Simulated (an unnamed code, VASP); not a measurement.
**Al2Cu: VASP beside the unnamed code**

Contents of INCAR:

```
  PREC = Accurate
  ENCUT = 520
  EDIFF = 1E-6
  ISMEAR = 0
  SIGMA = 0.15
  LREAL = F
  LASPH = T
  NELM = 80
  ALGO = Fast
  ISIF = 2
  LWAVE = F
  LCHARG = F
  GGA = PS
  NBANDS = 26
```

File KPOINTS:

```
Automatic mesh
0
Gamma
  12 10 10
```

Contents of POSCAR:

```
Al2Cu
1.0
    4.0841721965      0.0000000000      0.0000000000
    0.0000000000      4.0841721965      2.8463947513
    0.0000000000     -4.0841721965      2.8463947513
Al Cu
4 2
Direct
    0.5000000000      0.7449327985      0.7550672015
    0.5000000000      0.2449327985      0.2550672015
    0.0000000000      0.5214241701     -0.0214241701
    0.0000000000      0.0214241701      0.4785758299
    0.0000000000     -0.0069451449      1.0069451449
    0.0000000000      0.4930548551      0.5069451449
```

Input for the unnamed code:

```yaml
crystal:
  lattice:
    - [4.0841721965, 0.0, 0.0]
    - [0.0, 4.0841721965, 2.8463947513]
    - [0.0, -4.0841721965, 2.8463947513]
  atoms:
    - { symbol: Al, position: [0.5, 0.7449327985, 0.7550672015] }
    - { symbol: Al, position: [0.5, 0.2449327985, 0.2550672015] }
    - { symbol: Al, position: [0.0, 0.5214241701, -0.0214241701] }
    - { symbol: Al, position: [0.0, 0.0214241701, 0.4785758299] }
    - { symbol: Cu, position: [0.0, -0.0069451449, 1.0069451449] }
    - { symbol: Cu, position: [0.0, 0.4930548551, 0.5069451449] }
basis:
  ecutwfc: 420
kpoints:
  mp_grid: { grid: [12, 10, 10] }
hamiltonian:
  xc: pbesol
scf:
  occupations: { method: gaussian, width: 0.15 }
output:
  forces: true
  stress: true
  eigenvalues: true
```

Change from the starting cell: mode 17 (354.1 1/cm) frozen in, largest displacement +0.175 Å.

Alike in both runs: task single point; functional PBEsol; k mesh 12 × 10 × 10; occupations gaussian, width 0.15 eV; no spin polarisation.

|  | VASP | unnamed code |
| --- | --- | --- |
| version | VASP 6.6.1 | unnamed code |
| potentials or method | VASP PAW PBE potentials, release 64 (Al, Cu) | scalar-relativistic, plane waves, PAW |
| plane-wave cutoff (eV) | 520 | 420 |
| valence electrons in the cell | 34 | 50 |

|  | VASP | unnamed code | unnamed code less VASP |
| --- | --- | --- | --- |
| gap on the k mesh at the Fermi level (eV) | none | none | - |
| pressure (GPa) | 3.1 | 2.8 | -0.28 |
| traceless stress, the component that is largest in VASP (GPa) | -1.10 | -1.11 | -0.004 |
| rms of the force components (eV/Å) | 0.990 | 0.985 | -0.0050 |

VASP's potentials were made for PBE, not for PBEsol. Atom by atom the forces differ by 0.005 eV/Å (rms over components). A gap of «none» marks a metal or a gap that the smearing closes. With one functional, cell and mesh, what is left measures potentials, basis and numerics. VASP's potentials hold 34 valence electrons a cell and the unnamed code's 50, so a difference there can come from the potentials and not from the codes.

Cost of the runs:

- unnamed code: 33 s of wall time on 2 threads of an Arm Neoverse V1, started by `dft run input.yaml --threads 2 --pin off --max-ram 5120MiB --backend cpu --events-out ev --progress --plain --runs-dir out`.

Each run was timed once on a host shared with other jobs, which can slow it. A time includes anything else that the run computed. The unnamed code was a development build.
